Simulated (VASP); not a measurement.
Here is a VASP 6.6.1 calculation.

INCAR

```
PREC = Accurate
ENCUT = 1000
EDIFF = 1E-8
ISMEAR = -1
SIGMA = 0.05
LREAL = F
LASPH = T
NELM = 120
ALGO = Normal
ISIF = 2
LWAVE = F
LCHARG = F
GGA = PE
LEFG = T
NBANDS = 28
GGA_COMPAT = F
```

The input KPOINTS:

```
Automatic mesh
0
Gamma
  8 8 8
```

File POSCAR:

```
BaTiO3
1.0
    4.0073000000      0.0000000000      0.0000000000
    0.0000000000      4.0073000000      0.0000000000
    0.0000000000      0.0000000000      4.0073000000
Ba Ti O
1 1 3
Direct
    0.5000000000      0.5000000000      0.5000000000
    0.0000000000      0.0000000000      0.0000000000
    0.5000000000      0.0000000000      0.0000000000
    0.0000000000      0.5000000000      0.0000000000
    0.0000000000      0.0000000000      0.5000000000
```

Potentials or basis: VASP PAW PBE potentials, release 64 (Ba_sv, Ti_sv, O_h).

Command:

```console
$ cat potpaw_PBE.64/Ba_sv/POTCAR potpaw_PBE.64/Ti_sv/POTCAR potpaw_PBE.64/O_h/POTCAR > POTCAR
$ mpirun -np 1 vasp_std > vasp.out
```

Q: Estimate the band gap on the k mesh.

A: 1.74 eV (least direct gap 1.89 eV).

Q: Predict the pressure.

A: 3.3 GPa.

Electric field gradients, principal values (V/Å²):
```csv
atom,least,middle,greatest (by size)
1 Ba,0.000,0.000,0.000
2 Ti,0.000,0.000,0.000
3 O,-12.633,-12.633,25.266
4 O,-12.633,-12.633,25.266
5 O,-12.633,-12.633,25.266
```

Caveat: the cell stands under pressure; without QUAD_EFG the Cq values of the log hold for a quadrupole moment of 1 mb, not for the nuclei; spin-orbit coupling is left out, which moves the levels of the heavy elements. A k mesh can miss the band edges.

Timing: the VASP run behind this (5 atoms in its input) took 3.9 min of wall time on one MPI rank of Intel Xeon Platinum 8259CL (Skylake/Cascade Lake). The host was shared, so the time is rough.
